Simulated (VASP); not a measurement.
**Co: single point with RPBE**

Co:

```xyz
1
Lattice="2.2096 0.0000 0.0000 0.0000 2.2096 0.0000 0.0000 0.0000 2.2096" Properties=species:S:1:pos:R:3 pbc="T T T"
Co    0.0000    0.0000    0.0000
```

This cell differs from its parent crystal: volume scaled by 0.88.

```json
{
  "Program": "VASP 6.6.1",
  "Task": "single point",
  "Functional": "RPBE",
  "Potentials or basis": "VASP PAW PBE potentials, release 64 (Co)",
  "Cutoff": "600 eV",
  "k mesh": "15 × 15 × 15",
  "Occupations": "fermi-dirac, width 0.1 eV",
  "Spin": "no spin polarisation",
  "Dipole correction": "no",
  "Further INCAR settings": "ALGO = Normal; EDIFF = 1e-06; NBANDS = 10"
}
```

```
Pressure : 27.2 GPa
```

Levels at points of the mesh, in eV from the Fermi level:
```csv
k point,band 2,band 3,band 4,band 5,band 6,band 7,band 8,band 9
"(0.00, 0.00, 0.00)",-4.10,-4.10,0.56,0.56,0.56,21.57,21.57,21.57
```

Wall time 10 s on 1 thread of Intel Xeon 6975P-C, on a shared host, peak memory 0.13 GiB.

Caveat: the PAW data sets were made with another functional, which shifts forces and pressure a little; the run has no spin polarisation. Spin polarisation is off, so any magnetic state and its effect on volume and gap are missing.
